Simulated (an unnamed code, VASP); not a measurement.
**Nb2Te6Mo in VASP and in the unnamed code**

```
Nb Te Mo
1.0
     3.63102    0.00000    0.00000
    -1.81551    3.14456    0.00000
     0.00000    0.00000   22.70562
Nb Te Mo
2 6 1
Direct
  0.00000 0.00000 0.33704
  0.00000 0.00000 0.66296
  0.66667 0.33333 0.25456
  0.66667 0.33333 0.58101
  0.66667 0.33333 0.92067
  0.33333 0.66667 0.07933
  0.33333 0.66667 0.41899
  0.33333 0.66667 0.74544
  0.00000 0.00000 0.00000
```

Alike in both runs: functional PBE; k mesh 12 × 12 × 2; occupations gaussian, width 0.1 eV; no spin polarisation.

The unnamed code relaxed the structure, and its values are those at the end. VASP's run is a single point on that final structure, the one shown.

|  | VASP | unnamed code |
| --- | --- | --- |
| version | VASP 6.6.1 | unnamed code |
| potentials or method | VASP PAW PBE potentials, release 64 (Nb_sv, Te, Mo_sv) | scalar-relativistic, plane waves, PAW |
| plane-wave cutoff (eV) | 520 | 420 |
| valence electrons in the cell | 76 | 136 |

The unnamed code gave:

| Property | Result |
| --- | --- |
| gap on the k mesh at the Fermi level (eV) | none |
| pressure (GPa) | 0.0 |
| rms of the force components (eV/Å) | 0.001 |

Problem. Estimate VASP's values.

Solution. gap on the k mesh at the Fermi level (eV): none; pressure (GPa): -0.1; rms of the force components (eV/Å): 0.004.

A gap of «none» marks a metal or a gap that the smearing closes. With one functional, cell and mesh, what is left measures potentials, basis and numerics. VASP's potentials hold 76 valence electrons a cell and the unnamed code's 136, so a difference there can come from the potentials and not from the codes.

Neither program's run includes spin-orbit coupling.

Cost of the runs:

- unnamed code: 12 min of wall time on 1 thread of an Intel Xeon at 2.5 GHz (Skylake/Cascade Lake), started by `dft run input.yaml --threads 1 --pin off --max-ram 2560MiB --backend cpu --events-out ev --progress --plain --runs-dir out`.

Each run was timed once on a host shared with other jobs, which can slow it. The unnamed code's time covers its whole relaxation, of 7 steps. The unnamed code was a development build.
